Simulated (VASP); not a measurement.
Input of a VASP 6.6.1 run:

INCAR

```
SYSTEM = Rh
PREC     = Accurate       ! precision mode
ENCUT    = 600            ! plane-wave cutoff, eV
EDIFF    = 1E-6           ! SCF threshold, eV
ISMEAR   = -1             ! smearing method
SIGMA    = 0.15           ! smearing width, eV
LREAL    = .FALSE.        ! projectors in reciprocal space
LASPH    = .TRUE.         ! aspherical terms in the spheres
NELM     = 80             ! most SCF steps
ALGO     = Fast           ! electronic algorithm
ISIF     = 4              ! what is computed and relaxed
LWAVE    = .FALSE.        ! write WAVECAR
LCHARG   = .FALSE.        ! write CHGCAR
IBRION   = 2              ! ionic algorithm
NSW      = 80             ! ionic steps
EDIFFG   = -0.001         ! ionic threshold
```

KPOINTS

```
Automatic mesh
0
G
  18 18 10
  0 0 0
```

The input POSCAR:

```
Rh
1.0
    2.6543863550      0.0000000000      0.0000000000
   -1.3271931775      2.2987660149      0.0000000000
    0.0000000000      0.0000000000      4.2773473127
Rh
2
Direct
    0.6666666667      0.3333333333      0.7500000000
    0.3333333333      0.6666666667      0.2500000000
```

Potentials or basis: VASP PAW LDA potentials, release 64 (Rh_pv).

Launch:

```console
$ cat potpaw_LDA.64/Rh_pv/POTCAR > POTCAR
$ mpirun -np 1 vasp_std > vasp.out
```

Q: Predict the band gap on the k mesh.

A: Zero (bands 15 and 16 overlap by 2.66 eV).

Final structure:
```xyz
2
Lattice="2.6536 0.0000 0.0000 -1.3268 2.2981 0.0000 0.0000 0.0000 4.2799" Properties=species:S:1:pos:R:3 pbc="T T T"
Rh    1.3268    0.7660    3.2100
Rh    0.0000    1.5320    1.0700
```

Time and hardware: the LDA cell relaxation behind this (2 atoms in its input) took 4.8 min of wall time on one MPI rank of Intel Xeon 6975P-C (Granite Rapids). The host was shared with other jobs, which can slow a run.
